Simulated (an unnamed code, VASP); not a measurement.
One calculation of SiNi2, two programs

The input INCAR:

```
PREC = Accurate
ENCUT = 520
EDIFF = 1E-6
ISMEAR = 0
SIGMA = 0.15
LREAL = False
LASPH = True
NELM = 100
ALGO = Fast
ISIF = 2
LWAVE = False
LCHARG = False
GGA = PS
NBANDS = 60
KPAR = 2
```

File KPOINTS:

```
regular mesh
0
Gamma
  14 14 5
```

File POSCAR:

```
SiNi2
1.0
   -3.8684636248      0.0000000000      0.0000000000
   -1.9342318124     -3.3501877727      0.0000000000
   -0.9673093294     -0.5584763017      9.8339705588
Si Ni
4 8
Direct
    0.2812395833      0.2812395833      0.3125000000
    0.1978895833      0.1978895833      0.8125000000
    0.6562479167      0.6562479167      0.0625000000
    0.5728979167      0.5728979167      0.5625000000
   -0.0729312500     -0.0729312500      0.4375000000
   -0.1562812500     -0.1562812500      0.9375000000
   -0.0312562500      0.9687437500      0.1875000000
   -0.1146062500      0.8853937500      0.6875000000
    0.3229145833      0.3229145833      0.0625000000
    0.2395645833      0.2395645833      0.5625000000
    0.6145729167      0.6145729167      0.3125000000
    0.5312229167      0.5312229167      0.8125000000
```

Input for the unnamed code:

```yaml
crystal:
  lattice:
    - [-3.8684636248, 0.0, 0.0]
    - [-1.9342318124, -3.3501877727, 0.0]
    - [-0.9673093294, -0.5584763017, 9.8339705588]
  atoms:
    - { symbol: Si, position: [0.2812395833, 0.2812395833, 0.3125] }
    - { symbol: Si, position: [0.1978895833, 0.1978895833, 0.8125] }
    - { symbol: Si, position: [0.6562479167, 0.6562479167, 0.0625] }
    - { symbol: Si, position: [0.5728979167, 0.5728979167, 0.5625] }
    - { symbol: Ni, position: [-0.07293125, -0.07293125, 0.4375] }
    - { symbol: Ni, position: [-0.15628125, -0.15628125, 0.9375] }
    - { symbol: Ni, position: [-0.03125625, 0.96874375, 0.1875] }
    - { symbol: Ni, position: [-0.11460625, 0.88539375, 0.6875] }
    - { symbol: Ni, position: [0.3229145833, 0.3229145833, 0.0625] }
    - { symbol: Ni, position: [0.2395645833, 0.2395645833, 0.5625] }
    - { symbol: Ni, position: [0.6145729167, 0.6145729167, 0.3125] }
    - { symbol: Ni, position: [0.5312229167, 0.5312229167, 0.8125] }
basis:
  ecutwfc: 420
kpoints:
  mp_grid: { grid: [14, 14, 5] }
hamiltonian:
  xc: pbesol
scf:
  occupations: { method: gaussian, width: 0.15 }
output:
  forces: true
  stress: true
  eigenvalues: true
```

Alike in both runs: task single point; functional PBEsol; k mesh 14 × 14 × 5; occupations gaussian, width 0.15 eV; no spin polarisation.

|  | VASP | unnamed code |
| --- | --- | --- |
| version | VASP 6.6.1 | unnamed code |
| potentials or method | VASP PAW PBE potentials, release 64 (Si, Ni) | scalar-relativistic, plane waves, PAW |
| plane-wave cutoff (eV) | 520 | 420 |
| valence electrons in the cell | 96 | 160 |

```tsv
	VASP	unnamed code	unnamed code less VASP
gap on the k mesh at the Fermi level (eV)	none	none	-
pressure (GPa)	13.4	13.1	-0.37
traceless stress, the component that is largest in VASP (GPa)	16.24	15.97	-0.263
rms of the force components (eV/Å)	3.904	3.832	-0.0724
```

VASP's potentials were made for PBE, not for PBEsol. Atom by atom the forces differ by 0.073 eV/Å (rms over components). A gap of «none» marks a metal or a gap that the smearing closes. VASP's potentials hold 96 valence electrons a cell and the unnamed code's 160, so a difference there can come from the potentials and not from the codes.

Time and hardware:

- unnamed code: 160 s of wall time on 2 threads of an Intel Xeon Platinum 8259CL (Skylake/Cascade Lake), started by `dft run input.yaml --threads 2 --pin off --max-ram 5120MiB --backend cpu --events-out ev --progress --plain --runs-dir out`.

Each run was timed once on a shared host, so it is rough. A time includes anything else that the run computed. The unnamed code was a development build.
